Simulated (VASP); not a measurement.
## K6SiSe: single point with PBE

Crystal: K6SiSe.

```
K Si Se
1.0
     0.00000    6.53276    6.53276
     6.53276    0.00000    6.53276
     6.53276    6.53276    0.00000
K Si Se
6 1 1
Direct
  0.25227 0.25227 0.74773
  0.74773 0.25227 0.25227
  0.25227 0.74773 0.25227
  0.74773 0.25227 0.74773
  0.25227 0.74773 0.74773
  0.74773 0.74773 0.25227
  0.00000 0.00000 0.00000
  0.50000 0.50000 0.50000
```

The cell was built from a structure type or drawn by symmetry, and may not be a known phase.

```
Program             : VASP 6.6.1
Task                : single point
Functional          : PBE
Potentials or basis : VASP PAW PBE potentials, release 64 (K_sv, Si, Se)
Cutoff              : 520 eV
k mesh              : 6 × 6 × 6
Occupations         : gaussian, width 0.1 eV
Spin                : no spin polarisation
```

| Item | Value |
| --- | --- |
| Pressure | 0.0 GPa |
| Largest force | 0.004 eV/Å |
| Band gap on the k mesh | zero (filled and empty bands touch) |

Forces on the atoms (eV/Å):
```
K    0.000  0.000 -0.004
K   -0.004  0.000  0.000
K    0.000 -0.004  0.000
K    0.000  0.004  0.000
K    0.004  0.000  0.000
K    0.000  0.000  0.004
Si   0.000  0.000  0.000
Se   0.000  0.000  0.000
```

Levels at points of the mesh, in eV from the Fermi level:
| k point | band 30 | band 31 | band 32 | band 33 | band 34 | band 35 |
| --- | --- | --- | --- | --- | --- | --- |
| (0.00, 0.00, 0.00) | -0.53 | -0.07 | -0.07 | -0.07 | 1.51 | 1.59 |
| (0.50, 0.00, 0.00) | -0.61 | -0.21 | -0.21 | 0.36 | 0.92 | 1.76 |
| (0.50, 0.50, 0.00) | -0.37 | -0.16 | -0.16 | 0.55 | 0.84 | 1.03 |

Wall time 12 min on 1 thread of Intel(R) Xeon(R) Platinum 8488C (Sapphire Rapids), on a shared host, peak memory 0.87 GiB.
